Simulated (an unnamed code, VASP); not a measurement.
## SnTe: VASP beside the unnamed code

INCAR

```
PREC = Accurate
ENCUT = 520
EDIFF = 1E-7
ISMEAR = 0
SIGMA = 0.03
LREAL = False
LASPH = True
NELM = 80
ALGO = Normal
ISIF = 2
LWAVE = False
LCHARG = False
GGA = PE
NBANDS = 17
```

File KPOINTS:

```
regular mesh
0
Gamma
  10 10 10
```

POSCAR

```
SnTe
1.0
    0.0000000000      3.2863243794      3.2863243794
    3.2863243794      0.0000000000      3.2863243794
    3.2863243794      3.2863243794      0.0000000000
Sn Te
1 1
Direct
    0.0086084016     -0.0086084016     -0.0086084016
    0.4919913530      0.5080086470      0.5080086470
```

Input for the unnamed code:

```yaml
crystal:
  lattice:
    - [0.0, 3.2863243794, 3.2863243794]
    - [3.2863243794, 0.0, 3.2863243794]
    - [3.2863243794, 3.2863243794, 0.0]
  atoms:
    - { symbol: Sn, position: [0.0086084016, -0.0086084016, -0.0086084016] }
    - { symbol: Te, position: [0.491991353, 0.508008647, 0.508008647] }
basis:
  ecutwfc: 420
kpoints:
  mp_grid: { grid: [10, 10, 10] }
hamiltonian:
  xc: pbe
scf:
  occupations: { method: gaussian, width: 0.03 }
output:
  forces: true
  stress: true
  eigenvalues: true
```

Change from the starting cell: mode 1 frozen in at -0.055 Å, equal normal strain along x, y and z +0.0250.

Alike in both runs: task single point; functional PBE; k mesh 10 × 10 × 10; occupations gaussian, width 0.03 eV; no spin polarisation.

|  | VASP | unnamed code |
| --- | --- | --- |
| version | VASP 6.6.1 | unnamed code |
| potentials or method | VASP PAW PBE potentials, release 64 (Sn_d, Te) | scalar-relativistic, plane waves, PAW |
| plane-wave cutoff (eV) | 520 | 420 |
| valence electrons in the cell | 20 | 30 |

VASP gave:

| Property | Result |
| --- | --- |
| gap on the k mesh at the Fermi level (eV) | 0.36 |
| least direct gap on the mesh (eV) | 0.36 |
| pressure (GPa) | -2.5 |
| traceless stress, the component that is largest in VASP (GPa) | 0.14 |
| rms of the force components (eV/Å) | 0.041 |

Task: What did the unnamed code give for the same quantities?

Result: gap on the k mesh at the Fermi level (eV): 0.36; least direct gap on the mesh (eV): 0.36; pressure (GPa): -2.5; traceless stress, the component that is largest in VASP (GPa): 0.13; rms of the force components (eV/Å): 0.042.

Atom by atom the forces differ by 0.001 eV/Å (rms over components). VASP's potentials hold 20 valence electrons a cell and the unnamed code's 30, so a difference there can come from the potentials and not from the codes.

Spin-orbit coupling is off throughout.

Cost of the runs:

- unnamed code: 16 s of wall time on 1 thread of an Arm Neoverse V1, started by `dft run input.yaml --threads 1 --pin off --max-ram 2048MiB --backend cpu --events-out ev --progress --plain --runs-dir out`.

Each run was timed once on a shared host, so it is rough. A run may also have computed things that aren't shown. The unnamed code was a development build. These times show the scale of the cost.
